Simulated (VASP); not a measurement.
Crystal: NaI.

```
Na I
1.0
     4.04054    0.00000    0.00000
     0.00000    4.04054    0.00000
     0.00000    0.00000    4.04054
Na I
1 1
Direct
  0.00000 0.00000 0.00000
  0.50000 0.50000 0.50000
```

Program: VASP 6.6.1. Alike in all runs: task single point; no spin polarisation; cell as given; k mesh 4 × 4 × 4.

Question: Order these runs on this cell by their band gap on the k mesh, lowest first.
A. level LDA; potentials or basis VASP PAW LDA potentials, release 64 (Na_pv, I); cutoff (eV) 500; smearing gaussian 0.01 eV
B. level PBE-based screened hybrid with 10 % exact exchange; potentials or basis VASP PAW PBE potentials, release 64 (Na_pv, I); cutoff (eV) 400; smearing gaussian 0.01 eV; grid for exact exchange (PRECFOCK) Normal; share of exact exchange 0.1; screening parameter 0.2078 1/Å
C. level PBEsol; potentials or basis VASP PAW PBE potentials, release 64 (Na_pv, I); cutoff (eV) 500; smearing gaussian 0.01 eV
D. level HSE06; potentials or basis VASP PAW PBE potentials, release 64 (Na_pv, I); cutoff (eV) 400; smearing fermi-dirac 0.001 eV; grid for exact exchange (PRECFOCK) Normal; share of exact exchange 0.25; screening parameter 0.2079 1/Å
E. level PBE-based global hybrid with 30 % exact exchange; potentials or basis VASP PAW PBE potentials, release 64 (Na_pv, I); cutoff (eV) 400; smearing gaussian 0.01 eV; grid for exact exchange (PRECFOCK) Normal; share of exact exchange 0.3

Answer: A (2.03 eV), C (2.19 eV), B (2.65 eV), D (3.22 eV), E (4.26 eV).

Caveats: the structure was generated, so it needn't be the stable form of NaI; spin-orbit coupling is left out, which moves the levels of the heavy elements.

A k mesh can miss the band edges.

Timing: 5 timed runs behind this (inputs of 2 atoms) took 6 s to 2.7 min of wall time each (median 2 min), on one MPI rank of AMD EPYC 7R13 (Zen 3). For example: LDA single point, 6 s; PBEsol single point, 6.5 s; HSE06 single point, 2.7 min. Launch command: `mpirun -np 1 vasp_std > vasp.out`. This isn't a like-for-like benchmark. The hosts were shared, so the times are rough.
